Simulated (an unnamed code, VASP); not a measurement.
## One calculation of TiO2, two programs

The input INCAR:

```
  PREC = Accurate
  ENCUT = 1340
  EDIFF = 1E-6
  ISMEAR = -1
  SIGMA = 0.05
  LREAL = F
  LASPH = T
  NELM = 200
  ALGO = Normal
  ISIF = 2
  LWAVE = F
  LCHARG = F
  ISPIN = 2
  MAGMOM = 1 1 0 0 0 0
  LORBIT = 11
  LMAXMIX = 4
  LDAU = T
  LDAUTYPE = 2
  LDAUL = 2 -1
  LDAUU = 6.3 0
  LDAUJ = 0 0
  LDAUPRINT = 1
  GGA = PE
  NBANDS = 37
  GGA_COMPAT = F
```

KPOINTS

```
regular mesh
0
Gamma
  5 5 7
```

The input POSCAR:

```
TiO2
1.0
    4.6030000000      0.0000000000      0.0000000000
    0.0000000000      4.6030000000      0.0000000000
    0.0000000000      0.0000000000      2.9660000000
Ti O
2 4
Direct
    0.0000000000      0.0000000000      0.0000000000
    0.5000000000      0.5000000000      0.5000000000
    0.3045000000      0.3045000000      0.0000000000
    0.1955000000      0.8045000000      0.5000000000
    0.6955000000      0.6955000000      0.0000000000
    0.8045000000      0.1955000000      0.5000000000
```

Input for the unnamed code:

```yaml
crystal:
  lattice:
    - [4.603, 0.0, 0.0]
    - [0.0, 4.603, 0.0]
    - [0.0, 0.0, 2.966]
  atoms:
    - { symbol: Ti, position: [0.0, 0.0, 0.0], spin: 1.0 }
    - { symbol: Ti, position: [0.5, 0.5, 0.5], spin: 1.0 }
    - { symbol: O, position: [0.3045, 0.3045, 0.0] }
    - { symbol: O, position: [0.1955, 0.8045, 0.5] }
    - { symbol: O, position: [0.6955, 0.6955, 0.0] }
    - { symbol: O, position: [0.8045, 0.1955, 0.5] }
magnetization:
  spin_polarized: true
hamiltonian:
  xc: pbe
  pseudopotentials: { kind: paw }
  hubbard: { sites: [{ species: Ti, l: d, u_eff: 6.3 }] }
basis:
  ecutwfc: 420
kpoints:
  mp_grid: { grid: [5, 5, 7] }
scf:
  occupations: { method: fermi_dirac, width: 0.05 }
  lower_state_search: "off"
output:
  forces: true
  stress: true
```

Alike in both runs: task single point; functional PBE; k mesh 5 × 5 × 7; occupations fermi-dirac, width 0.05 eV; collinear spin; Hubbard terms Ti d U = 6.3 eV.

|  | VASP | unnamed code |
| --- | --- | --- |
| version | VASP 6.6.1 | unnamed code |
| potentials or method | VASP PAW PBE potentials, release 64 (Ti_sv, O_h) | PAW, plane waves, scalar-relativistic |
| plane-wave cutoff (eV) | 1340 | 420 |
| valence electrons in the cell | 48 | 48 |

```csv
,VASP,unnamed code,unnamed code less VASP
pressure (GPa),15.5,9.3,-6.18
"traceless stress, the component that is largest in VASP (GPa)",4.39,4.01,-0.384
rms of the force components (eV/Å),0.094,0.003,-0.0910
net moment per atom (μB),0.00,0.00,0.000
```

The programs project onto different local orbitals, so the same U acts differently, and such runs can settle in different states. Atom by atom the forces differ by 0.097 eV/Å (rms over components). The unnamed code's warnings: seeded moment not kept.

Time and hardware:

- unnamed code: 5.5 s of wall time on 2 threads of an Arm Neoverse V1, started by `dft run input.yaml --threads 2 --pin off --max-ram 5120MiB --backend cpu --events-out ev --progress --plain --runs-dir out`.

Each time is that of a single run on a host shared with other jobs, which can slow it. A run may also have computed things that aren't shown. The unnamed code was a development build. These times show the scale of the cost.
